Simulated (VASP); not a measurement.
## SrMg: single point with LDA

Crystal: SrMg.

```
Sr Mg
1.0
     0.00000    3.49951    3.49951
     3.49951    0.00000    3.49951
     3.49951    3.49951    0.00000
Sr Mg
1 1
Direct
  0.53000 0.50000 0.50000
  0.00000 0.00000 0.00000
```

```yaml
Program: VASP 6.6.1
Task: single point
Functional: LDA
Potentials_or_basis: VASP PAW LDA potentials, release 64 (Sr_sv, Mg)
Cutoff: 520 eV
k_mesh: 4 × 4 × 4
Occupations: fermi-dirac, width 0.15 eV
Spin: no spin polarisation
```

```json
{
  "Pressure": "-1.2 GPa",
  "Largest force": "0.255 eV/Å",
  "Band gap on the k mesh": "zero (band 6 reaches 2.97 eV, above the bottom of band 7 at 0.85 eV)"
}
```

Forces in eV/Å, atoms in the order of the input:
```
Sr   0.000 -0.180 -0.180
Mg   0.000  0.180  0.180
```

Stress tensor (GPa, compression positive):
```
-1.29  0.00  0.00
 0.00 -1.13 -0.07
 0.00 -0.07 -1.13
```

Levels at points of the mesh, in eV from the Fermi level:
| k point | band 4 | band 5 | band 6 | band 7 | band 8 | band 9 |
| --- | --- | --- | --- | --- | --- | --- |
| (0.00, 0.00, 0.00) | -18.26 | -4.43 | 1.87 | 1.88 | 1.89 | 2.51 |
| (0.50, 0.00, 0.00) | -18.26 | -2.28 | -1.76 | 0.93 | 0.93 | 3.65 |
| (0.00, 0.50, 0.00) | -18.26 | -2.27 | -1.77 | 0.94 | 0.94 | 3.63 |
| (0.50, 0.50, 0.00) | -18.27 | -2.41 | -0.57 | 0.51 | 1.80 | 1.82 |
| (0.00, 0.50, 0.50) | -18.27 | -2.41 | -0.57 | 0.49 | 1.79 | 1.83 |

Run time: 12 s on 1 thread of AMD EPYC 9R45 96-Core Processor (Zen 5), with other jobs on the host, peak memory 0.16 GiB.

Caveat: the k points lie up to 0.39 Å⁻¹ apart.
